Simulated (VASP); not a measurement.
# Rh (Fm-3m) in VASP: further runs

Runs on Rh. Level: PBE+D3(BJ). Tasks: single point, relaxation of cell and atoms.

Program: VASP 6.6.1. These are calculated values, not measurements. Logs are shortened: lines on timing, memory, paths and dates and some standing lists are left out, and cuts for length are marked.

### Step 1. The cell of the first run

Symmetry: Fm-3m, No. 225, cubic system. The conventional cell has a = 3.794 Å, b = 3.794 Å, c = 3.794 Å, α = 90.00°, β = 90.00°, γ = 90.00°. Rh (site symmetry m-3m) has 12 Rh at 2.68 Å within 3.5 Å.

### Step 2. Single point, PBE+D3(BJ)

INCAR

```
SYSTEM = Rh
ALGO = Normal
EDIFF = 1E-6
ENCUT = 500
GGA = PE
GGA_COMPAT = .False.
ISIF = 2
ISMEAR = 0
IVDW = 12
LASPH = .True.
LCHARG = .True.
LELF = .True.
LREAL = .False.
LVHAR = .True.
LWAVE = .False.
NBANDS = 14
NELM = 120
PREC = Accurate
SIGMA = 0.1
```

KPOINTS

```
k-points
0
Gamma
  18 18 18
  0 0 0
```

POSCAR

```
Rh
1.0
    0.0000000000      1.8967778080      1.8967778080
    1.8967778080      0.0000000000      1.8967778080
    1.8967778080      1.8967778080      0.0000000000
Rh
1
Direct
    0.0000000000      0.0000000000      0.0000000000
```

Potentials or basis: VASP PAW PBE potentials, release 64 (Rh_pv).

The run is started by

```
> cat potpaw_PBE.64/Rh_pv/POTCAR > POTCAR
> mpirun -np 1 vasp_std > vasp.out
```

OUTCAR:

```text
SYSTEM = Rh
   EDIFF = 1E-6
   ENCUT = 500
   GGA = PE
   ISIF = 2
   ISMEAR = 0
   IVDW = 12
   LASPH = .True.
   LREAL = .False.
   NELM = 120
   PREC = Accurate
 IVDW          = 12

 ion  position               nearest neighbor table
   1  0.000  0.000  0.000-

  LATTYP: Found a face centered cubic cell.
 ALAT       =     3.7935556160

  Lattice vectors:

 A1 = (   0.0000000000,   1.8967778080,   1.8967778080)
 A2 = (   1.8967778080,   0.0000000000,   1.8967778080)
 A3 = (   1.8967778080,   1.8967778080,   0.0000000000)

Analysis of symmetry for initial positions (statically):
=====================================================================
 Subroutine PRICEL returns:
 Original cell was already a primitive cell.

 Routine SETGRP: Setting up the symmetry group for a
 face centered cubic supercell.

 Subroutine GETGRP returns: Found 48 space group operations
 (whereof 48 operations were pure point group operations)
 out of a pool of 48 trial point group operations.

The static configuration has the point symmetry O_h .

Analysis of symmetry for dynamics (positions and initial velocities):
=====================================================================
 Subroutine PRICEL returns:
 Original cell was already a primitive cell.

 Routine SETGRP: Setting up the symmetry group for a
 face centered cubic supercell.

 Subroutine GETGRP returns: Found 48 space group operations
 (whereof 48 operations were pure point group operations)
 out of a pool of 48 trial point group operations.

The dynamic configuration has the point symmetry O_h .

 Subroutine INISYM returns: Found 48 space group operations
 (whereof 48 operations are pure point group operations),
 and found     1 'primitive' translations

----------------------------------------------------------------------------------------

                                     Primitive cell

  volume of cell :      13.6483

  direct lattice vectors                    reciprocal lattice vectors
     0.000000000  1.896777808  1.896777808    -0.263604940  0.263604940  0.263604940
     1.896777808  0.000000000  1.896777808     0.263604940 -0.263604940  0.263604940
     1.896777808  1.896777808  0.000000000     0.263604940  0.263604940 -0.263604940

  length of vectors
     2.682448901  2.682448901  2.682448901     0.456577149  0.456577149  0.456577149

  position of ions in fractional coordinates (direct lattice)
     0.000000000  0.000000000  0.000000000

  ion indices of the primitive-cell ions
   primitive index   ion index
                 1           1

[... 83 lines left out ...]
   NUPDOWN=      -1.0000    fix difference up-down
   EMIN   =  10.00;   EMAX   =-10.00  energy-range for DOS
   EFERMI =   0.00;   METHOD = LEGACY
   ISMEAR =     0;   SIGMA  =   0.10  broadening in eV -4-tet -1-fermi 0-gaus
   EFERMI_NEDOS =   21; number of points for ismear=-14 and -15
   IALGO  =     38    algorithm
   IMIX   =      4    mixing-type and parameters
     AMIX     =   0.40;   BMIX     =  1.00
     AMIX_MAG =   1.60;   BMIX_MAG =  1.00
  volume/ion in A,a.u.               =      13.65        92.10
  Fermi-wavevector in a.u.,A,eV,Ry     =   1.689450  3.192598 38.834331  2.854243
  Thomas-Fermi vector in A             =   2.771575
   LORBIT       =      0    0 simple, 1 ext, 2 COOP (PROOUT), +10 PAW based schemes
   GGA     = PE    functional components
   LHFCALC =     F    Hartree Fock is set to
   AEXX    =    0.0000 exact exchange contribution
   IVDW    =    12    specifies the selected vdW correction
   LEPSILON=     F    determine dielectric tensor
   LRPA    =     F    only Hartree local field effects (RPA)
 non-spin polarized calculation
 Gauss-broadening in eV      SIGMA  =   0.10
  energy-cutoff  :      500.00
  volume of cell :       13.65
 maximum number of plane-waves:       356
   NGX =  9   NGY =  9   NGZ =  9

 number of electron      15.0000007 magnetization

 Free energy of the ion-electron system (eV)
  ---------------------------------------------------
  ext. energy  EPLUGINS =         0.00000000
  ---------------------------------------------------
  free energy    TOTEN  =        -7.25178394 eV

  energy without entropy =       -7.24497671  energy(sigma->0) =       -7.24838032

 E-fermi :  12.0425     XC(G=0): -14.0800

 val. band max:       12.0416217977   @ k =   0.5000   0.3889   0.0556
 cond. band min:      12.0503520004   @ k =  -0.4444   0.3333   0.1667
 fundamental gap:      0.0087302027
 Fermi energy:        12.0424646171

 k-point     1 :       0.0000    0.0000    0.0000
  band No.  band energies     occupation
      1     -34.3593      2.00000
      2     -34.3593      2.00000
      3     -34.3593      2.00000
      4       4.0258      2.00000
      5       8.9229      2.00000
      6       8.9229      2.00000
      7       8.9229      2.00000
      8      11.0321      2.00000
      9      11.0321      2.00000
     10      28.0304      0.00000
     11      32.5367      0.00000
     12      33.5326      0.00000
     13      33.5326      0.00000
     14      33.5326      0.00000
[... 377 lines left out ...]
      1     -34.7220      2.00000
      2     -34.4332      2.00000
      3     -34.4006      2.00000
      4       5.8625      2.00000
      5       8.5818      2.00000
      6       9.3179      2.00000
      7       9.3704      2.00000
      8      10.8368      2.00000
      9      11.5270      2.00000
     10      27.5588      0.00000
     11      29.7698      0.00000
     12      32.5371      0.00000
     13      35.0372      0.00000
     14      36.8775      0.00000

 [... further k-points ...]

------------------------ aborting loop because EDIFF is reached ----------------------------------------

 Edisp (eV)   -0.65228

 E8    (eV) :    -0.2928

  FORCE on cell =-STRESS in cart. coord.  units (eV):
  Direction    XX          YY          ZZ          XY          YZ          ZX
  --------------------------------------------------------------------------------------
  -------------------------------------------------------------------------------------
  Total       0.00410     0.00410     0.00410    -0.00000     0.00000     0.00000
  in kB       0.48087     0.48087     0.48087    -0.00000     0.00000     0.00000
  external pressure =        0.48 kB  Pullay stress =        0.00 kB

 VOLUME and BASIS-vectors are now :
 -----------------------------------------------------------------------------
  energy-cutoff  :      500.00
  volume of cell :       13.65
      direct lattice vectors                 reciprocal lattice vectors
     0.000000000  1.896777808  1.896777808    -0.263604940  0.263604940  0.263604940
     1.896777808  0.000000000  1.896777808     0.263604940 -0.263604940  0.263604940
     1.896777808  1.896777808  0.000000000     0.263604940  0.263604940 -0.263604940

 POSITION                                       TOTAL-FORCE (eV/Angst)
 -----------------------------------------------------------------------------------
      0.00000      0.00000      0.00000         0.000000      0.000000     -0.000000
 -----------------------------------------------------------------------------------
    total drift:                                0.000000      0.000000      0.000000

  FREE ENERGIE OF THE ION-ELECTRON SYSTEM (eV)
  ---------------------------------------------------
  free  energy   TOTEN  =        -7.9040605741 eV

  energy  without entropy=       -7.8972533462  energy(sigma->0) =       -7.90065696
```

Wall time 28 s (1 thread of Intel Xeon (Emerald Rapids), shared host); peak memory 0.16 GiB.

What came out:

| Property | Result |
| --- | --- |
| Free energy | -7.9041 eV |
| Pressure | 0.0 GPa |
| Band gap on the k mesh | zero (an odd number of electrons rules out a gap without spin polarisation) |
| Dispersion energy per atom | -0.652 eV |

Levels at points of the mesh, in eV from the Fermi level:
```csv
k point,band 3,band 4,band 5,band 6,band 7,band 8,band 9,band 10,band 11,band 12
"(0.00, 0.00, 0.00)",-46.40,-8.02,-3.12,-3.12,-3.12,-1.01,-1.01,15.99,20.49,21.49
"(0.50, 0.00, 0.00)",-46.51,-6.18,-3.20,-3.20,0.57,0.57,0.72,8.71,15.50,20.50
"(0.50, 0.50, 0.00)",-46.68,-6.39,-6.02,0.54,0.99,0.99,3.27,12.36,13.36,13.36
```

### Step 3. Relaxation of cell and atoms, PBE+D3(BJ)

This run uses another cell than the first one, of 13.50 Å³/atom.

INCAR

```
SYSTEM = Rh
PREC     = Accurate       ! precision mode
ENCUT    = 500            ! plane-wave cutoff, eV
EDIFF    = 1E-7           ! SCF threshold, eV
ISMEAR   = 0              ! smearing method
SIGMA    = 0.1            ! smearing width, eV
LREAL    = .FALSE.        ! projectors in reciprocal space
LASPH    = .TRUE.         ! aspherical terms in the spheres
NELM     = 120            ! most SCF steps
ALGO     = Normal         ! electronic algorithm
ISIF     = 3              ! what is computed and relaxed
LWAVE    = .FALSE.        ! write WAVECAR
LCHARG   = .FALSE.        ! write CHGCAR
GGA      = PE             ! functional
IVDW     = 12             ! dispersion correction
IBRION   = 2              ! ionic algorithm
NSW      = 100            ! ionic steps
EDIFFG   = -0.002         ! ionic threshold
GGA_COMPAT= .FALSE.      
NELMIN   = 4
```

KPOINTS

```
regular mesh
0
G
  18 18 18
  0 0 0
```

POSCAR

```
Rh
1.0
    0.0000000000      1.8900000000      1.8900000000
    1.8900000000      0.0000000000      1.8900000000
    1.8900000000      1.8900000000      0.0000000000
Rh
1
Direct
    0.0000000000      0.0000000000      0.0000000000
```

Potentials or basis: VASP PAW PBE potentials, release 64 (Rh_pv).

The run is started by

```
> cat potpaw_PBE.64/Rh_pv/POTCAR > POTCAR
> mpirun -np 1 vasp_std > vasp.out
```

OUTCAR:

```text
SYSTEM = Rh
   PREC = Accurate
   ENCUT = 500
   EDIFF = 1E-7
   ISMEAR = 0
   LREAL = .FALSE.
   LASPH = .TRUE.
   NELM = 120
   ISIF = 3
   GGA = PE
   IVDW = 12
   IBRION = 2
   NSW = 100
   EDIFFG = -0.002
   NELMIN = 4
 IVDW          = 12

 ion  position               nearest neighbor table
   1  0.000  0.000  0.000-

  LATTYP: Found a face centered cubic cell.
 ALAT       =     3.7800000000

  Lattice vectors:

 A1 = (   0.0000000000,   1.8900000000,   1.8900000000)
 A2 = (   1.8900000000,   0.0000000000,   1.8900000000)
 A3 = (   1.8900000000,   1.8900000000,   0.0000000000)

Analysis of symmetry for initial positions (statically):
=====================================================================
 Subroutine PRICEL returns:
 Original cell was already a primitive cell.
[... 251 lines left out ...]
  ext. energy  EPLUGINS =         0.00000000
  ---------------------------------------------------
  free energy    TOTEN  =        -7.25193201 eV

  energy without entropy =       -7.24512128  energy(sigma->0) =       -7.24852665

 E-fermi :  12.0371     XC(G=0): -14.0781

 val. band max:       12.0362385180   @ k =   0.5000   0.3889   0.0556
 cond. band min:      12.0449567876   @ k =  -0.4444   0.3333   0.1667
 fundamental gap:      0.0087182695
 Fermi energy:        12.0370690650

 k-point     1 :       0.0000    0.0000    0.0000
  band No.  band energies     occupation
      1     -34.3643      2.00000
      2     -34.3643      2.00000
      3     -34.3643      2.00000
      4       4.0226      2.00000
      5       8.9189      2.00000
      6       8.9189      2.00000
      7       8.9189      2.00000
      8      11.0272      2.00000
      9      11.0272      2.00000
     10      28.0252      0.00000
     11      32.5319      0.00000
[... 309 lines left out ...]
 k-point    24 :      -0.2222    0.0556    0.0000
  band No.  band energies     occupation
      1     -34.7265      2.00000
      2     -34.4381      2.00000
      3     -34.4055      2.00000
      4       5.8590      2.00000
      5       8.5779      2.00000
      6       9.3137      2.00000
      7       9.3663      2.00000
      8      10.8320      2.00000
      9      11.5218      2.00000
     10      27.5513      0.00000
     11      29.7632      0.00000

 [... further k-points ...]

------------------------ aborting loop because EDIFF is reached ----------------------------------------

 Edisp (eV)   -0.65208

 E8    (eV) :    -0.2927
[... 24 lines left out ...]
  FREE ENERGIE OF THE ION-ELECTRON SYSTEM (eV)
  ---------------------------------------------------
  free  energy   TOTEN  =        -7.9040111735 eV

  energy  without entropy=       -7.8972004501  energy(sigma->0) =       -7.90060581

 reached required accuracy - stopping structural energy minimisation
```

OSZICAR:

```text
N       E                     dE             d eps       ncg     rms          rms(c)
DAV:   1     0.112258056436E+03    0.11226E+03   -0.91857E+03  4298   0.142E+03
DAV:   2    -0.628267454610E+01   -0.11854E+03   -0.11302E+03  4392   0.382E+02
DAV:   3    -0.773170824239E+01   -0.14490E+01   -0.14381E+01  4998   0.484E+01
[... 25 lines left out ...]
DAV:   5    -0.725194621487E+01   -0.10544E-04   -0.26685E-05  4884   0.737E-02    0.152E-02
DAV:   6    -0.725193152070E+01    0.14694E-04   -0.30384E-06  4512   0.271E-02    0.128E-03
DAV:   7    -0.725193178126E+01   -0.26055E-06   -0.33578E-08  3281   0.288E-03    0.583E-04
DAV:   8    -0.725193205044E+01   -0.26918E-06   -0.50681E-09  2331   0.127E-03    0.107E-04
DAV:   9    -0.725193200716E+01    0.43281E-07   -0.10724E-09  2262   0.495E-04
   3 F= -.79040112E+01 E0= -.79006058E+01  d E =-.144594E-02
```

Run time: 44 s. Hardware: 1 thread of Intel Xeon 8481C, shared host; peak memory 0.16 GiB.

What came out:

| Item | Value |
| --- | --- |
| Free energy | -7.9040 eV |
| Relaxed volume | 13.65 Å³/atom |
| Relaxed cell | a = 2.683 Å, b = 2.683 Å, c = 2.683 Å, α = 60.00°, β = 60.00°, γ = 60.00° |
| Space group after relaxing (to 0.1 Å) | Fm-3m (No. 225) |
| Energy gained by relaxing | 1.4 meV/atom |
| Ionic steps | 3 |
| Pressure after relaxing | 0.0 GPa |
| Band gap on the k mesh | zero (an odd number of electrons rules out a gap without spin polarisation) |
| Dispersion energy per atom | -0.652 eV |

The path:
| step | energy change (eV) | largest force (eV/Å) | pressure (GPa) | volume (Å³) |
| --- | --- | --- | --- | --- |
| 1 | 0.0000 | 0.0000 | 3.17 | 13.50 |
| 2 | 0.0074 | 0.0000 | -7.20 | 14.03 |
| 3 | -0.0014 | 0.0000 | -0.02 | 13.65 |

Final structure:
```yaml
crystal:
  lattice:
    - [0.00000, 1.89696, 1.89696]
    - [1.89696, 0.00000, 1.89696]
    - [1.89696, 1.89696, 0.00000]
  atoms:
    - { symbol: Rh, position: [0.00000, 0.00000, 0.00000] }
```

Levels at points of the mesh, in eV from the Fermi level:
```tsv
k point	band 3	band 4	band 5	band 6	band 7	band 8	band 9	band 10	band 11
(0.00, 0.00, 0.00)	-46.40	-8.01	-3.12	-3.12	-3.12	-1.01	-1.01	15.99	20.49
(0.50, 0.00, 0.00)	-46.50	-6.18	-3.20	-3.20	0.57	0.57	0.72	8.71	15.50
(0.50, 0.50, 0.00)	-46.68	-6.39	-6.02	0.54	0.99	0.99	3.27	12.36	13.36
```
